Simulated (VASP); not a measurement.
Write the native input for VASP 6.6.1 that does the following.

```
Task                   : single point
Functional             : LDA
Potentials or basis    : VASP PAW LDA potentials, release 64 (Ta_pv, O)
Cutoff                 : 600 eV
k mesh                 : 10 × 10 × 16
Occupations            : gaussian, width 0.15 eV
Spin                   : no spin polarisation
Dipole correction      : no
Further INCAR settings : ALGO = Normal; EDIFF = 1e-06; NBANDS = 32
```

The structure of TaO2 lies in POSCAR:

```
TaO2
1.0
    5.0428967137      0.0000000000      0.0000000000
    0.0000000000      5.0428967137      0.0000000000
    0.0000000000      0.0000000000      2.6893768174
Ta O
2 4
Direct
    0.0000000000      0.0000000000      0.5000000000
    0.5000000000      0.5000000000      0.0000000000
    0.7128899085      0.2871100915      0.5000000000
    0.2871100915      0.7128899085      0.5000000000
    0.2128899085      0.2128899085      0.0000000000
    0.7871100915      0.7871100915      0.0000000000
```

One way to write it, as run:

INCAR

```
SYSTEM = TaO2
PREC = Accurate ; ENCUT = 600
EDIFF = 1E-6 ; ISMEAR = 0
SIGMA = 0.15 ; LREAL = .False.
LASPH = .True. ; NELM = 120
ALGO = Normal ; ISIF = 2
LWAVE = .False. ; LCHARG = .False.
NBANDS = 32 ; GGA_COMPAT = .False.
```

KPOINTS

```
Automatic mesh
0
Gamma
  10 10 16
  0 0 0
```

Potentials or basis: VASP PAW LDA potentials, release 64 (Ta_pv, O).

Run with:

```bash
$ cat potpaw_LDA.64/Ta_pv/POTCAR potpaw_LDA.64/O/POTCAR > POTCAR
$ mpirun -np 1 vasp_std > vasp.out
```

It gave:

```json
{
 "Pressure": "2.8 GPa",
 "Largest force": "0.728 eV/Å",
 "Band gap on the k mesh": "zero (bands 23 and 24 overlap by 3.01 eV)"
}
```

Caveat: the stress differs along the axes, from -7 to 22 GPa; spin-orbit coupling is left out, which moves the levels of the heavy elements.

Run time: 8.3 min on 1 thread of Oxide Virtual Turin-like Processor (shared host), peak memory 0.43 GiB.
